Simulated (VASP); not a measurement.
# ZrC (Fm-3m) in VASP: further runs

Runs on ZrC. Level: PBE. Tasks: single point.

Everything below comes from runs of VASP 6.6.1. Logs are shortened: lines on timing, memory, paths and dates and some standing lists are left out, and cuts for length are marked.

### 1 The cell of the first run

Symmetry: Fm-3m, No. 225, cubic system. The conventional cell has a = 4.700 Å, b = 4.700 Å, c = 4.700 Å, α = 90.00°, β = 90.00°, γ = 90.00°. Zr (site symmetry m-3m) has 6 C at 2.35 Å within 3.1 Å. Within 3.1 Å of C (site symmetry m-3m) lie 6 Zr at 2.35 Å.

### 2 Single point, PBE

File INCAR:

```
SYSTEM = ZrC
  PREC = Accurate
  ENCUT = 600
  EDIFF = 1E-6
  ISMEAR = 0
  SIGMA = 0.1
  LREAL = .False.
  LASPH = .True.
  NELM = 120
  ALGO = Normal
  ISIF = 2
  LWAVE = .False.
  LCHARG = .False.
  GGA = PE
  NBANDS = 15
  GGA_COMPAT = .False.
```

File KPOINTS:

```
regular mesh
0
Gamma
  8 8 8
  0 0 0
```

File POSCAR:

```
ZrC
1.0
    0.0000000000      2.3502110000      2.3502110000
    2.3502110000      0.0000000000      2.3502110000
    2.3502110000      2.3502110000      0.0000000000
Zr C
1 1
Direct
    0.5000000000      0.5000000000      0.5000000000
    0.0000000000      0.0000000000      0.0000000000
```

Potentials or basis: VASP PAW PBE potentials, release 64 (Zr_sv, C).

On the command line:

```bash
$ cat potpaw_PBE.64/Zr_sv/POTCAR potpaw_PBE.64/C/POTCAR > POTCAR
$ mpirun -np 1 vasp_std > vasp.out
```

OUTCAR:

```text
SYSTEM = ZrC
   PREC = Accurate
   ENCUT = 600
   EDIFF = 1E-6
   ISMEAR = 0
   LREAL = .False.
   LASPH = .True.
   NELM = 120
   ISIF = 2
   GGA = PE

 ion  position               nearest neighbor table
   1  0.500  0.500  0.500-   2 2.35   2 2.35   2 2.35   2 2.35   2 2.35   2 2.35
   2  0.000  0.000  0.000-   1 2.35   1 2.35   1 2.35   1 2.35   1 2.35   1 2.35

  LATTYP: Found a face centered cubic cell.
 ALAT       =     4.7004220000

  Lattice vectors:

 A1 = (   0.0000000000,   2.3502110000,   2.3502110000)
 A2 = (   2.3502110000,   0.0000000000,   2.3502110000)
 A3 = (   2.3502110000,   2.3502110000,   0.0000000000)

Analysis of symmetry for initial positions (statically):
=====================================================================
 Subroutine PRICEL returns:
 Original cell was already a primitive cell.

 Routine SETGRP: Setting up the symmetry group for a
 face centered cubic supercell.

 Subroutine GETGRP returns: Found 48 space group operations
 (whereof 48 operations were pure point group operations)
 out of a pool of 48 trial point group operations.

The static configuration has the point symmetry O_h .

Analysis of symmetry for dynamics (positions and initial velocities):
=====================================================================
 Subroutine PRICEL returns:
 Original cell was already a primitive cell.

 Routine SETGRP: Setting up the symmetry group for a
 face centered cubic supercell.

 Subroutine GETGRP returns: Found 48 space group operations
 (whereof 48 operations were pure point group operations)
 out of a pool of 48 trial point group operations.

The dynamic configuration has the point symmetry O_h .

 Subroutine INISYM returns: Found 48 space group operations
 (whereof 48 operations are pure point group operations),
 and found     1 'primitive' translations

----------------------------------------------------------------------------------------

                                     Primitive cell

  volume of cell :      25.9627

  direct lattice vectors                    reciprocal lattice vectors
     0.000000000  2.350211000  2.350211000    -0.212746855  0.212746855  0.212746855
     2.350211000  0.000000000  2.350211000     0.212746855 -0.212746855  0.212746855
     2.350211000  2.350211000  0.000000000     0.212746855  0.212746855 -0.212746855

  length of vectors
     3.323700271  3.323700271  3.323700271     0.368488363  0.368488363  0.368488363

  position of ions in fractional coordinates (direct lattice)
     0.500000000  0.500000000  0.500000000
     0.000000000  0.000000000  0.000000000

  ion indices of the primitive-cell ions
   primitive index   ion index
                 1           1
                 2           2

----------------------------------------------------------------------------------------

 KPOINTS: regular mesh

Automatic generation of k-mesh.
 Grid dimensions read from file:
 generate k-points for:    8    8    8

 Generating k-lattice:

  Cartesian coordinates                     Fractional coordinates (reciprocal lattice)
    -0.026593357  0.026593357  0.026593357     0.125000000  0.000000000  0.000000000
     0.026593357 -0.026593357  0.026593357     0.000000000  0.125000000  0.000000000
     0.026593357  0.026593357 -0.026593357     0.000000000  0.000000000  0.125000000

  Length of vectors
     0.046061045  0.046061045  0.046061045

  Shift w.r.t. Gamma in fractional coordinates (k-lattice)
     0.000000000  0.000000000  0.000000000

 Subroutine IBZKPT returns following result:
 ===========================================

 Found     29 irreducible k-points:

 Following reciprocal coordinates:
            Coordinates               Weight
  0.000000  0.000000  0.000000      1.000000
  0.125000  0.000000  0.000000      8.000000
  0.250000  0.000000  0.000000      8.000000
  0.375000  0.000000  0.000000      8.000000
  0.500000  0.000000  0.000000      4.000000
  0.125000  0.125000  0.000000      6.000000
[... 16 lines left out ...]
  0.500000  0.250000  0.125000     48.000000
 -0.375000  0.250000  0.125000     24.000000
 [... further k-points ...]
   k-points           NKPTS =     29   k-points in BZ     NKDIM =     29   number of bands    NBANDS=     15
   number of dos      NEDOS =    301   number of ions     NIONS =      2
   total plane-waves  NPLWV =  21952
   dimension x,y,z NGX =    28 NGY =   28 NGZ =   28
   dimension x,y,z NGXF=    56 NGYF=   56 NGZF=   56
   ions per type =               1   1
   NGX,Y,Z   is equivalent  to a cutoff of  14.01, 14.01, 14.01 a.u.
   NGXF,Y,Z  is equivalent  to a cutoff of  28.01, 28.01, 28.01 a.u.
 SYSTEM =  ZrC
   PREC   = accura    normal or accurate (medium, high low for compatibility)
   ISTART =      0    job   : 0-new  1-cont  2-samecut
   ICHARG =      2    charge: 1-file 2-atom 10-const
   ISPIN  =      1    spin polarized calculation?
   LNONCOLLINEAR =      F non collinear calculations
   LSORBIT =      F    spin-orbit coupling
   LASPH  =      T    aspherical Exc in radial PAW
   ENCUT  =  600.0 eV  44.10 Ry    6.64 a.u.   6.64  6.64  6.64*2*pi/ulx,y,z
   NELM   =    120;   NELMIN=  2; NELMDL= -5     # of ELM steps
   EDIFF  = 0.1E-05   stopping-criterion for ELM
   LREAL  =      F    real-space projection
   EDIFFG = 0.1E-04   stopping-criterion for IOM
   NSW    =      0    number of steps for IOM
   IBRION =     -1    ionic relax: 0-MD 1-quasi-New 2-CG
   NFREE  =      0    steps in history (QN), initial steepest desc. (CG)
   ISIF   =      2    stress and relaxation
   ISYM   =      2    0-nonsym 1-usesym 2-fastsym
   POTIM  = 0.5000    time-step for ionic-motion
   TEBEG  =    0.0;   TEEND  =   0.0 temperature during run
   PSTRESS=    0.0 pullay stress
   NELECT =      16.0000    total number of electrons
   NUPDOWN=      -1.0000    fix difference up-down
   EMIN   =  10.00;   EMAX   =-10.00  energy-range for DOS
   EFERMI =   0.00;   METHOD = LEGACY
   ISMEAR =     0;   SIGMA  =   0.10  broadening in eV -4-tet -1-fermi 0-gaus
   EFERMI_NEDOS =   21; number of points for ismear=-14 and -15
   IALGO  =     38    algorithm
   IMIX   =      4    mixing-type and parameters
     AMIX     =   0.40;   BMIX     =  1.00
     AMIX_MAG =   1.60;   BMIX_MAG =  1.00
  volume/ion in A,a.u.               =      12.98        87.60
  Fermi-wavevector in a.u.,A,eV,Ry     =   1.393150  2.632672 26.407109  1.940868
  Thomas-Fermi vector in A             =   2.516824
   LORBIT       =      0    0 simple, 1 ext, 2 COOP (PROOUT), +10 PAW based schemes
   GGA     = PE    functional components
   LHFCALC =     F    Hartree Fock is set to
   AEXX    =    0.0000 exact exchange contribution
   IVDW    =     0    specifies the selected vdW correction
   LEPSILON=     F    determine dielectric tensor
   LRPA    =     F    only Hartree local field effects (RPA)
 non-spin polarized calculation
 Gauss-broadening in eV      SIGMA  =   0.10
  energy-cutoff  :      600.00
  volume of cell :       25.96
 maximum number of plane-waves:       893
   NGX = 13   NGY = 13   NGZ = 13

 number of electron      16.0000000 magnetization

 Free energy of the ion-electron system (eV)
  ---------------------------------------------------
  ext. energy  EPLUGINS =         0.00000000
  ---------------------------------------------------
  free energy    TOTEN  =       -19.46023182 eV

  energy without entropy =      -19.45825870  energy(sigma->0) =      -19.45924526

 E-fermi :   9.5644     XC(G=0): -12.1330

 val. band max:        9.5571560337   @ k =   0.1250   0.1250   0.0000
 cond. band min:       9.6730601826   @ k =   0.5000   0.5000   0.0000
 fundamental gap:      0.1159041489
 Fermi energy:         9.5644124657

 k-point     1 :       0.0000    0.0000    0.0000
  band No.  band energies     occupation
      1     -38.4930      2.00000
      2     -16.2038      2.00000
      3     -16.2038      2.00000
      4     -16.2038      2.00000
      5      -1.6930      2.00000
      6      10.5491      0.00000
      7      10.5491      0.00000
      8      10.5491      0.00000
      9      10.7067      0.00000
     10      10.7067      0.00000
     11      10.7067      0.00000
     12      12.4250      0.00000
     13      12.4250      0.00000
     14      16.9214      0.00000
     15      20.0772      0.00000

 k-point     2 :       0.1250    0.0000    0.0000
  band No.  band energies     occupation
      1     -38.4783      2.00000
      2     -16.3375      2.00000
      3     -16.2155      2.00000
      4     -16.2155      2.00000
      5      -1.3455      2.00000
      6       8.8553      2.00000
      7       9.2262      2.00000
      8       9.2262      2.00000
      9      11.2085      0.00000
     10      11.2085      0.00000
     11      11.6699      0.00000
     12      13.9739      0.00000
     13      13.9739      0.00000
     14      17.6214      0.00000
     15      20.9971      0.00000

 k-point     3 :       0.2500    0.0000    0.0000
  band No.  band energies     occupation
      1     -38.4425      2.00000
      2     -16.6467      2.00000
      3     -16.2436      2.00000
      4     -16.2436      2.00000
      5      -0.4344      2.00000
      6       6.8742      2.00000
      7       7.8531      2.00000
      8       7.8531      2.00000
      9      12.1767      0.00000
     10      12.1767      0.00000
     11      12.3990      0.00000
     12      16.3903      0.00000
     13      16.3903      0.00000
     14      18.6777      0.00000
     15      22.7180      0.00000
[... 343 lines left out ...]
 k-point    23 :       0.5000    0.2500    0.1250
  band No.  band energies     occupation
      1     -38.3868      2.00000
      2     -16.8588      2.00000
      3     -16.4821      2.00000
      4     -16.3313      2.00000
      5       0.4755      2.00000
      6       5.5871      2.00000
      7       7.1751      2.00000
      8       7.4837      2.00000
      9      11.9067      0.00000
     10      14.2343      0.00000
     11      14.6797      0.00000
     12      16.2754      0.00000
     13      18.3767      0.00000
     14      20.3149      0.00000
     15      23.3281      0.00000

 k-point    24 :      -0.3750    0.2500    0.1250
  band No.  band energies     occupation
      1     -38.3748      2.00000
      2     -16.9255      2.00000
      3     -16.5032      2.00000
      4     -16.3569      2.00000
      5       0.7118      2.00000
      6       5.3562      2.00000
      7       7.0935      2.00000
      8       7.2133      2.00000
      9      12.9927      0.00000
     10      13.4199      0.00000
     11      14.8764      0.00000
     12      17.6369      0.00000
     13      18.3901      0.00000
     14      19.8749      0.00000
     15      23.2814      0.00000

 [... further k-points ...]

------------------------ aborting loop because EDIFF is reached ----------------------------------------

  FORCE on cell =-STRESS in cart. coord.  units (eV):
  Direction    XX          YY          ZZ          XY          YZ          ZX
  --------------------------------------------------------------------------------------
  -------------------------------------------------------------------------------------
  Total        0.2180956      0.2180956      0.2180956     -0.0000000      0.0000000      0.0000000
  in kB       13.4588192     13.4588192     13.4588192     -0.0000000      0.0000000      0.0000000
  external PRESSURE =      13.4588192 kB  Pullay stress =       0.0000000 kB

 VOLUME and BASIS-vectors are now :
 -----------------------------------------------------------------------------
  energy-cutoff  :      600.00
  volume of cell :       25.96
      direct lattice vectors                 reciprocal lattice vectors
     0.000000000  2.350211000  2.350211000    -0.212746855  0.212746855  0.212746855
     2.350211000  0.000000000  2.350211000     0.212746855 -0.212746855  0.212746855
     2.350211000  2.350211000  0.000000000     0.212746855  0.212746855 -0.212746855

 POSITION                                       TOTAL-FORCE (eV/Angst)
 -----------------------------------------------------------------------------------
      2.35021      2.35021      2.35021        -0.000000      0.000000     -0.000000
      0.00000      0.00000      0.00000         0.000000     -0.000000      0.000000
 -----------------------------------------------------------------------------------
    total drift:                                0.000000      0.000000      0.000000

  FREE ENERGIE OF THE ION-ELECTRON SYSTEM (eV)
  ---------------------------------------------------
  free  energy   TOTEN  =       -19.4602318205 eV

  energy  without entropy=      -19.4582586955  energy(sigma->0) =      -19.45924526
```

Run time: 15 s. Hardware: 1 thread of Intel Xeon (Emerald Rapids), shared host; peak memory 0.16 GiB.

What came out:

| Property | Result |
| --- | --- |
| Free energy | -19.4602 eV |
| Pressure | 1.3 GPa |
| Band gap on the k mesh | zero (bands 8 and 9 overlap by 1.31 eV) |

### 3 Single point, PBE

File INCAR:

```
  PREC = Accurate
  ENCUT = 600
  EDIFF = 1E-6
  ISMEAR = 0
  SIGMA = 0.1
  LREAL = False
  LASPH = True
  NELM = 120
  ALGO = Normal
  ISIF = 2
  LWAVE = False
  LCHARG = False
  GGA = PE
  NBANDS = 15
  GGA_COMPAT = False
```

File KPOINTS:

```
Automatic mesh
0
Gamma
  6 6 6
```

POSCAR is that of step 2.

Potentials or basis: VASP PAW PBE potentials, release 64 (Zr_sv, C).

On the command line:

```bash
$ cat potpaw_PBE.64/Zr_sv/POTCAR potpaw_PBE.64/C/POTCAR > POTCAR
$ mpirun -np 1 vasp_std > vasp.out
```

OUTCAR:

```text
PREC = Accurate
   ENCUT = 600
   EDIFF = 1E-6
   ISMEAR = 0
   LREAL = False
   LASPH = True
   NELM = 120
   ISIF = 2
   GGA = PE

 ion  position               nearest neighbor table
   1  0.500  0.500  0.500-   2 2.35   2 2.35   2 2.35   2 2.35   2 2.35   2 2.35
   2  0.000  0.000  0.000-   1 2.35   1 2.35   1 2.35   1 2.35   1 2.35   1 2.35

  LATTYP: Found a face centered cubic cell.
 ALAT       =     4.7004220000

  Lattice vectors:

 A1 = (   0.0000000000,   2.3502110000,   2.3502110000)
[... 464 lines left out ...]
------------------------ aborting loop because EDIFF is reached ----------------------------------------

  FORCE on cell =-STRESS in cart. coord.  units (eV):
  Direction    XX          YY          ZZ          XY          YZ          ZX
  --------------------------------------------------------------------------------------
  -------------------------------------------------------------------------------------
  Total        0.2357005      0.2357005      0.2357005      0.0000000     -0.0000000     -0.0000000
  in kB       14.5452262     14.5452262     14.5452262      0.0000000     -0.0000000     -0.0000000
  external PRESSURE =      14.5452262 kB  Pullay stress =       0.0000000 kB

 VOLUME and BASIS-vectors are now :
 -----------------------------------------------------------------------------
  energy-cutoff  :      600.00
  volume of cell :       25.96
      direct lattice vectors                 reciprocal lattice vectors
     0.000000000  2.350211000  2.350211000    -0.212746855  0.212746855  0.212746855
     2.350211000  0.000000000  2.350211000     0.212746855 -0.212746855  0.212746855
     2.350211000  2.350211000  0.000000000     0.212746855  0.212746855 -0.212746855

 POSITION                                       TOTAL-FORCE (eV/Angst)
 -----------------------------------------------------------------------------------
      2.35021      2.35021      2.35021         0.000000      0.000000     -0.000000
      0.00000      0.00000      0.00000        -0.000000     -0.000000      0.000000
 -----------------------------------------------------------------------------------
    total drift:                                0.000000      0.000000      0.000000

  FREE ENERGIE OF THE ION-ELECTRON SYSTEM (eV)
  ---------------------------------------------------
  free  energy   TOTEN  =       -19.4525869335 eV

  energy  without entropy=      -19.4520101601  energy(sigma->0) =      -19.45229855
```

OSZICAR:

```text
N       E                     dE             d eps       ncg     rms          rms(c)
DAV:   1     0.119245566866E+03    0.11925E+03   -0.93369E+03   480   0.121E+03
DAV:   2    -0.159231326103E+02   -0.13517E+03   -0.12600E+03   606   0.310E+02
DAV:   3    -0.227991420229E+02   -0.68760E+01   -0.68321E+01   799   0.596E+01
DAV:   4    -0.229215375710E+02   -0.12240E+00   -0.12231E+00   595   0.555E+00
DAV:   5    -0.229222472021E+02   -0.70963E-03   -0.70962E-03   588   0.483E-01    0.204E+01
DAV:   6    -0.195873174447E+02    0.33349E+01   -0.65282E+00   544   0.228E+01    0.712E+00
DAV:   7    -0.194685684996E+02    0.11875E+00   -0.55570E-01   530   0.595E+00    0.622E+00
DAV:   8    -0.194776576561E+02   -0.90892E-02   -0.27653E-01   593   0.449E+00    0.499E+00
DAV:   9    -0.194528000494E+02    0.24858E-01   -0.47613E-02   522   0.185E+00    0.552E-01
DAV:  10    -0.194526135537E+02    0.18650E-03   -0.27191E-03   653   0.458E-01    0.129E-01
DAV:  11    -0.194525913845E+02    0.22169E-04   -0.58128E-05   572   0.742E-02    0.543E-02
DAV:  12    -0.194525868424E+02    0.45421E-05   -0.44492E-06   586   0.195E-02    0.227E-03
DAV:  13    -0.194525869335E+02   -0.91100E-07   -0.67893E-08   338   0.275E-03
   1 F= -.19452587E+02 E0= -.19452299E+02  d E =-.576773E-03
```

It took 8 s on 1 thread of Intel Xeon 8481C, shared host; peak memory 0.16 GiB.

What came out:

```
Free energy            : -19.4526 eV
Pressure               : 1.5 GPa
Band gap on the k mesh : zero (bands 8 and 9 overlap by 1.20 eV)
```

Caveat: the k points lie up to 0.39 Å⁻¹ apart, too coarse for converged energies and pressures of a metal.

(Part 1 of 2 ends here.)

The gap in the log of VASP goes by the Fermi energy; the results here count the filled bands.